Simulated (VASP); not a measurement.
# Ag (P6_3/mmc) in VASP: further runs, part 2 of 2

VASP 6.6.1. The steps go on from the part before.

### Step 3. Relaxation of cell and atoms, PBE, target pressure 220 GPa, at which the enthalpy is minimised

This run uses another cell than the first one, of 10.49 Å³/atom.

The input, INCAR:

```
SYSTEM = Ag
PREC = Accurate
ENCUT = 600
EDIFF = 1E-6
ISMEAR = -1
SIGMA = 0.1
LREAL = .FALSE.
LASPH = .TRUE.
NELM = 80
ALGO = Normal
ISIF = 3
LWAVE = .FALSE.
LCHARG = .FALSE.
GGA = PE
IBRION = 2
NSW = 60
EDIFFG = -0.005
PSTRESS = 2200.0
```

The input, KPOINTS:

```
Automatic mesh
0
G
  18 18 10
  0 0 0
```

The input, POSCAR:

```
Ag
1.0
    2.4639635398      0.0000000000      0.0000000000
   -1.2319817699      2.1338550194      0.0000000000
    0.0000000000      0.0000000000      3.9916209344
Ag
2
Direct
    0.3333333333      0.6666666667      0.2500000000
    0.6666666667      0.3333333333      0.7500000000
```

Potentials or basis: VASP PAW PBE potentials, release 64 (Ag).

Started as:

```console
$ cat potpaw_PBE.64/Ag/POTCAR > POTCAR
$ mpirun -np 1 vasp_std > vasp.out
```

OUTCAR:

```text
SYSTEM = Ag
   PREC = Accurate
   ENCUT = 600
   EDIFF = 1E-6
   ISMEAR = -1
   LREAL = .FALSE.
   LASPH = .TRUE.
   NELM = 80
   ISIF = 3
   GGA = PE
   IBRION = 2
   NSW = 60
   EDIFFG = -0.005
   PSTRESS = 2200.0

 ion  position               nearest neighbor table
   1  0.333  0.667  0.250-   2 2.45   2 2.45   2 2.45   2 2.45   2 2.45   2 2.45   2 3.48   2 3.48
                             2 3.48   2 3.48   2 3.48   2 3.48
   2  0.667  0.333  0.750-   1 2.45   1 2.45   1 2.45   1 2.45   1 2.45   1 2.45   1 3.48   1 3.48
                             1 3.48   1 3.48   1 3.48   1 3.48

  LATTYP: Found a hexagonal cell.
 ALAT       =     2.4639635398
 C/A-ratio  =     1.6200000000

  Lattice vectors:

 A1 = (   2.4639635398,   0.0000000000,   0.0000000000)
 A2 = (  -1.2319817699,   2.1338550194,   0.0000000000)
 A3 = (   0.0000000000,   0.0000000000,   3.9916209344)

Analysis of symmetry for initial positions (statically):
=====================================================================
 Subroutine PRICEL returns:
 Original cell was already a primitive cell.

 Routine SETGRP: Setting up the symmetry group for a
 hexagonal supercell.

 Subroutine GETGRP returns: Found 24 space group operations
 (whereof 12 operations were pure point group operations)
 out of a pool of 24 trial point group operations.

The static configuration has the point symmetry D_3d.
 The point group associated with its full space group is D_6h.

Analysis of symmetry for dynamics (positions and initial velocities):
=====================================================================
 Subroutine PRICEL returns:
 Original cell was already a primitive cell.

 Routine SETGRP: Setting up the symmetry group for a
 hexagonal supercell.

 Subroutine GETGRP returns: Found 24 space group operations
 (whereof 12 operations were pure point group operations)
 out of a pool of 24 trial point group operations.

[... 141 lines left out ...]

 number of electron      22.0000002 magnetization

 Free energy of the ion-electron system (eV)
  ---------------------------------------------------
  ext. energy  EPLUGINS =         0.00000000
  ---------------------------------------------------
  free energy    TOTEN  =         0.15976739 eV

  energy without entropy =        0.17644472  energy(sigma->0) =        0.16810606

------------------------ aborting loop because EDIFF is reached ----------------------------------------

  FORCE on cell =-STRESS in cart. coord.  units (eV):
  Direction    XX          YY          ZZ          XY          YZ          ZX
  --------------------------------------------------------------------------------------
  -------------------------------------------------------------------------------------
  Total       27.7101303     27.7101303     28.8803154      0.0000000      0.0000000      0.0000000
  in kB     2115.4398085   2115.4398084   2204.7737857      0.0000000      0.0000000      0.0000000
  external PRESSURE =     -54.7821991 kB  Pullay stress =    2200.0000000 kB
[... 253 lines left out ...]
--------------------------------------- Ionic step        8  -------------------------------------------

 number of electron      21.9999997 magnetization

 Free energy of the ion-electron system (eV)
  ---------------------------------------------------
  ext. energy  EPLUGINS =         0.00000000
  ---------------------------------------------------
  free energy    TOTEN  =         0.31446778 eV

  energy without entropy =        0.33179165  energy(sigma->0) =        0.32312971

 E-fermi :  17.9072     XC(G=0): -15.3978

 val. band max:       17.8937560110   @ k =   0.3333   0.1667   0.2000
 cond. band min:      17.9302522963   @ k =   0.5000   0.0000   0.5000
 fundamental gap:      0.0364962853
 Fermi energy:        17.9071507472

 k-point     1 :       0.0000    0.0000    0.0000
  band No.  band energies     occupation
      1       5.3814      2.00000
      2       6.7451      2.00000
      3       9.9913      2.00000
      4      10.1965      2.00000
      5      10.1965      2.00000
      6      10.7768      2.00000
      7      10.7768      2.00000
      8      11.6205      2.00000
      9      11.6205      2.00000
     10      13.9142      2.00000
     11      13.9142      2.00000
     12      15.6056      2.00000
     13      24.8859      0.00000
     14      33.4368      0.00000
[... 401 lines left out ...]
      2       7.3927      2.00000
      3       7.9169      2.00000
      4       9.9127      2.00000
      5      10.6277      2.00000
      6      11.0161      2.00000
      7      11.1456      2.00000
      8      13.8912      2.00000
      9      14.2513      2.00000
     10      14.2929      2.00000
     11      17.7226      1.72721
     12      22.4371      0.00000
     13      27.3773      0.00000
     14      27.5894      0.00000
     15      29.3786      0.00000

 [... further k-points ...]

------------------------ aborting loop because EDIFF is reached ----------------------------------------

  FORCE on cell =-STRESS in cart. coord.  units (eV):
  Direction    XX          YY          ZZ          XY          YZ          ZX
  --------------------------------------------------------------------------------------
  -------------------------------------------------------------------------------------
  Total       28.6574969     28.6574969     28.6607503      0.0000000      0.0000000      0.0000000
  in kB     2200.0926996   2200.0926993   2200.3424636      0.0000000      0.0000000      0.0000000
  external PRESSURE =       0.1759542 kB  Pullay stress =    2200.0000000 kB
[... 21 lines left out ...]
  energy  without entropy=        0.3317916467  energy(sigma->0) =        0.32312971

  enthalpy is  TOTEN    =        28.9707572464 eV   P V=       28.6562894691

 reached required accuracy - stopping structural energy minimisation
```

OSZICAR:

```text
N       E                     dE             d eps       ncg     rms          rms(c)
DAV:   1     0.146989069856E+03    0.14699E+03   -0.13932E+04  6668   0.178E+03
DAV:   2     0.108934923317E+01   -0.14590E+03   -0.14215E+03  6870   0.356E+02
DAV:   3    -0.476516104551E+00   -0.15659E+01   -0.15643E+01  8305   0.441E+01
DAV:   4    -0.480126708253E+00   -0.36106E-02   -0.36105E-02  8032   0.193E+00
[... 57 lines left out ...]
DAV:   1     0.314052047619E+00   -0.37944E-01   -0.87235E-03  7136   0.109E+00    0.184E-01
DAV:   2     0.314406390962E+00    0.35434E-03   -0.61733E-04  7381   0.330E-01    0.824E-02
DAV:   3     0.314457439627E+00    0.51049E-04   -0.76680E-05  8067   0.112E-01    0.328E-02
DAV:   4     0.314467848638E+00    0.10409E-04   -0.10466E-05  7269   0.334E-02    0.372E-03
DAV:   5     0.314467777258E+00   -0.71380E-07   -0.25703E-07  3960   0.659E-03
   8 F= 0.28970757E+02 E0= 0.28979419E+02  d E =-.797127E-05
```

Run time: 4.1 min. Hardware: 1 thread of Oxide Virtual Turin-like, shared host; peak memory 0.18 GiB.

What came out:

```
Free energy                                                : 0.3145 eV
Relaxed volume                                             : 10.43 Å³/atom
Relaxed cell                                               : a = 2.449 Å, b = 2.449 Å, c = 4.016 Å, α = 90.00°, β = 90.00°, γ = 120.00°
Space group after relaxing (to 0.1 Å)                      : P6_3/mmc (No. 194)
Energy change on relaxing (the run minimises the enthalpy) : +77.4 meV/atom
Ionic steps                                                : 8
Pressure after relaxing                                    : 220.0 GPa
Band gap on the k mesh                                     : zero (bands 11 and 12 overlap by 10.52 eV)
```

The path:
```csv
step,energy change (eV),largest force (eV/Å),pressure (GPa),volume (Å³)
1,0.0000,0.0000,214.52,20.99
2,1.6311,0.0000,272.14,19.91
3,0.2088,0.0000,221.94,20.83
4,0.0527,0.0000,216.30,20.95
5,0.1446,0.0000,219.68,20.88
6,0.1458,0.0000,219.74,20.88
7,0.1922,0.0000,221.37,20.84
8,0.1547,0.0000,220.02,20.87
```

Final structure:
```yaml
crystal:
  lattice:
    - [2.44949, 0.00000, 0.00000]
    - [-1.22475, 2.12132, 0.00000]
    - [0.00000, 0.00000, 4.01628]
  atoms:
    - { symbol: Ag, position: [0.33333, 0.66667, 0.25000] }
    - { symbol: Ag, position: [0.66667, 0.33333, 0.75000] }
```

Levels at points of the mesh, in eV from the Fermi level:
| k point | band 7 | band 8 | band 9 | band 10 | band 11 | band 12 | band 13 | band 14 | band 15 |
| --- | --- | --- | --- | --- | --- | --- | --- | --- | --- |
| (0.00, 0.00, 0.00) | -7.13 | -6.29 | -6.29 | -3.99 | -3.99 | -2.30 | 6.98 | 15.53 | 17.93 |
| (0.50, 0.00, 0.00) | -6.14 | -3.59 | -3.48 | -3.26 | 0.11 | 2.94 | 9.46 | 9.61 | 12.89 |
| (0.00, 0.00, 0.50) | -7.57 | -7.57 | -4.67 | -4.67 | -4.67 | -4.67 | 14.15 | 14.15 | 17.20 |
| (0.50, 0.00, 0.50) | -4.30 | -4.30 | -3.40 | -3.40 | 0.02 | 0.02 | 8.15 | 8.15 | 16.22 |

Caveat: the cell is relaxed towards a set pressure, so the run minimises the enthalpy, not the energy.

The gap in the log of VASP goes by the Fermi energy; the results here count the filled bands.